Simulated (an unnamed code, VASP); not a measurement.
# Li: VASP beside the unnamed code

INCAR

```
PREC = Accurate ; ENCUT = 600
EDIFF = 1E-7 ; ISMEAR = 0
SIGMA = 0.2 ; LREAL = False
LASPH = True ; NELM = 80
ALGO = Fast ; ISIF = 3
LWAVE = False ; LCHARG = False
GGA = PE ; IBRION = 2
NSW = 80 ; EDIFFG = -0.025
```

Contents of KPOINTS:

```
regular mesh
0
Gamma
  8 4 2
```

Contents of POSCAR:

```
Li
1.0
    0.0164784346      3.0646728134      0.0286406577
   -0.0204403487      0.0488242207      5.3822197442
   10.0539518619      0.0533699489     -0.0388344179
Li
8
Direct
    0.3163389616      0.5826746527      0.2408215413
    0.7725339996      0.0869596612      0.2666640903
    0.2064924449      0.9138208040      0.7400599787
    0.7331929488      0.4240517693      0.7468430806
    0.7397952784      0.7819534934     -0.0061095197
    0.2834187628      0.2050116622      0.5075658388
    0.7361914511      0.7532945428      0.5066153397
    0.2120361529      0.2522334145      0.9975396501
```

Input for the unnamed code:

```yaml
crystal:
  lattice:
    - [0.0164784346, 3.0646728134, 0.0286406577]
    - [-0.0204403487, 0.0488242207, 5.3822197442]
    - [10.0539518619, 0.0533699489, -0.0388344179]
  atoms:
    - { symbol: Li, position: [0.3163389616, 0.5826746527, 0.2408215413] }
    - { symbol: Li, position: [0.7725339996, 0.0869596612, 0.2666640903] }
    - { symbol: Li, position: [0.2064924449, 0.913820804, 0.7400599787] }
    - { symbol: Li, position: [0.7331929488, 0.4240517693, 0.7468430806] }
    - { symbol: Li, position: [0.7397952784, 0.7819534934, -0.0061095197] }
    - { symbol: Li, position: [0.2834187628, 0.2050116622, 0.5075658388] }
    - { symbol: Li, position: [0.7361914511, 0.7532945428, 0.5066153397] }
    - { symbol: Li, position: [0.2120361529, 0.2522334145, 0.9975396501] }
basis:
  ecutwfc: 420
kpoints:
  mp_grid: { grid: [8, 4, 2] }
hamiltonian:
  xc: pbe
scf:
  occupations: { method: gaussian, width: 0.2 }
  lower_state_search: "off"
output:
  forces: true
  stress: true
  eigenvalues: true
relax:
  adjacent_minimum: "off"
  f_tol: 0.025
  max_steps: 60
  cell: { stress_tol: 0.25 }
```

Change from the starting cell: cell x1, atoms moved at random (sigma 0.1 Å) and cell strained at random (1.5 %), then relaxed without symmetry.

Alike in both runs: task relaxation of cell and atoms; functional PBE; k mesh 8 × 4 × 2; occupations gaussian, width 0.2 eV; no spin polarisation.

|  | VASP | unnamed code |
| --- | --- | --- |
| version | VASP 6.6.1 | unnamed code |
| potentials or method | VASP PAW PBE potentials, release 64 (Li_sv) | scalar-relativistic, plane waves, PAW |
| plane-wave cutoff (eV) | 600 | 420 |
| valence electrons in the cell | 24 | 24 |

VASP gave:

- gap on the k mesh at the Fermi level, each at its own relaxed structure (eV): none
- relaxed volume (Å³/atom): 19.99
- relaxed length of the cell vector where the two differ most in proportion (Å): 10.028

Task: Estimate the unnamed code's values.

Result: gap on the k mesh at the Fermi level, each at its own relaxed structure (eV): none; relaxed volume (Å³/atom): 20.21; relaxed length of the cell vector where the two differ most in proportion (Å): 9.943.

A gap of «none» marks a metal or a gap that the smearing closes.

Noted on VASP's run: the cutoff is under 1.25 times that of the potentials, so the pressure is a little rough.

Time and hardware:

|  | VASP | unnamed code |
| --- | --- | --- |
| wall time | not given | 50 s |
| run on | 1 core | 1 thread |
| processor | Intel Xeon Platinum 8375C (Ice Lake) | Arm Neoverse V1 |
| launch command | `mpirun -np 1 vasp_std > vasp.out` | `dft run input.yaml --threads 1 --pin off --max-ram 2560MiB --backend cpu --events-out ev --progress --plain --runs-dir out` |

Each time is that of a single run on a shared host, so it is rough. The unnamed code's time covers its whole relaxation, of 5 steps. The unnamed code was a development build.
